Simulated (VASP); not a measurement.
Eu:

```xyz
1
Lattice="3.4930 0.0000 0.0000 0.0000 3.4930 0.0000 0.0000 0.0000 3.4930" Properties=species:S:1:pos:R:3 pbc="T T T"
Eu    0.0000    0.0000    0.0000
```

This isn't the form of Eu at room conditions, which is bcc.

Base run:

* Program: VASP 6.6.1
* Functional: LDA
* Potentials or basis: VASP PAW PBE potentials, release 64 (Eu)
* Cutoff: 520 eV
* k mesh: 11 × 11 × 11
* Occupations: fermi-dirac, width 0.05 eV
* Spin: collinear spin, ferromagnetic start
* Starting moments: [7.0] μB

Its results: pressure -2.7 GPa; net moment 7.22 μB per cell; site moments Eu +6.72 μB.

Question: The run is repeated on the same cell with these changes: functional from LDA to PBE. What comes out?

Answer: Pressure -0.2 GPa; net moment 7.19 μB per cell; site moments Eu +6.69 μB.

PBE binds less tightly than LDA, so the same cell stands under more pressure.

Caveats: the PAW data sets were made with another functional, which shifts forces and pressure a little (at least some runs).

Wall times: PBE single point, 54 s; LDA single point, 56 s. They ran on one MPI rank of Intel Xeon 6975P-C (Granite Rapids). Launch command: `mpirun -np 1 vasp_std > vasp.out`. This isn't a like-for-like benchmark. The hosts were shared with other jobs, which can slow a run.
